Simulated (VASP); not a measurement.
Set up this calculation in VASP 6.6.1, as the native input.

```
Task                   : single point
Functional             : PBE
Potentials or basis    : VASP PAW PBE potentials, release 64 (Al, Os, C, N)
Cutoff                 : 520 eV
k mesh                 : 6 × 6 × 6
Occupations            : gaussian, width 0.1 eV
Spin                   : collinear spin
Starting moments       : [0.0, 0.42, 0.0, 0.0, 0.0, 0.0, 0.0, 0.0, 0.0, 0.0, 0.0, 0.0, 0.0, 0.0] μB
Dipole correction      : no
Further INCAR settings : ALGO = Normal; EDIFF = 1e-06; NBANDS = 50
```

The structure of AlOsC6N6 lies in POSCAR:

```
AlOsC6N6
1.0
    0.0000000000      5.1658571851      5.1658571851
    5.1658571851      0.0000000000      5.1658571851
    5.1658571851      5.1658571851      0.0000000000
Al Os C N
1 1 6 6
Direct
    0.5000000000      0.5000000000      0.5000000000
    0.0000000000      0.0000000000      0.0000000000
    0.8035682544      0.1964317456      0.1964317456
    0.1964317456      0.8035682544      0.1964317456
    0.1964317456      0.1964317456      0.8035682544
    0.1964317456      0.8035682544      0.8035682544
    0.8035682544      0.1964317456      0.8035682544
    0.8035682544      0.8035682544      0.1964317456
    0.6904677462      0.3095322538      0.3095322538
    0.3095322538      0.6904677462      0.3095322538
    0.3095322538      0.3095322538      0.6904677462
    0.3095322538      0.6904677462      0.6904677462
    0.6904677462      0.3095322538      0.6904677462
    0.6904677462      0.6904677462      0.3095322538
```

The input as run:

INCAR

```
PREC = Accurate
ENCUT = 520
EDIFF = 1E-6
ISMEAR = 0
SIGMA = 0.1
LREAL = False
LASPH = True
NELM = 150
ALGO = Normal
ISIF = 2
LWAVE = False
LCHARG = True
ISPIN = 2
MAGMOM = 0 0.42 0 0 0 0 0 0 0 0 0 0 0 0
LORBIT = 11
LMAXMIX = 4
GGA = PE
LELF = True
LVHAR = True
NBANDS = 50
```

KPOINTS

```
Automatic mesh
0
Gamma
  6 6 6
```

Potentials or basis: VASP PAW PBE potentials, release 64 (Al, Os, C, N).

Run with:

```console
$ cat potpaw_PBE.64/Al/POTCAR potpaw_PBE.64/Os/POTCAR potpaw_PBE.64/C/POTCAR potpaw_PBE.64/N/POTCAR > POTCAR
$ mpirun -np 1 vasp_std > vasp.out
```

It gave:

```json
{
 "Pressure": "0.5 GPa",
 "Largest force": "0.384 eV/Å",
 "Band gap on the k mesh": "zero (filled and empty bands overlap)",
 "Net moment": "0.99 μB per cell",
 "Site moments": "Al -0.00; Os +0.64; C -0.02; N +0.06 μB",
 "Valence electrons inside the program's atomic spheres": "Al 0.66; Os 7.83; C 2.60; N 3.93"
}
```

Caveat: spin-orbit coupling is left out, which moves the levels of the heavy elements.

Wall time 24 min on 1 thread of Intel Xeon 8481C, on a shared host, peak memory 0.73 GiB.
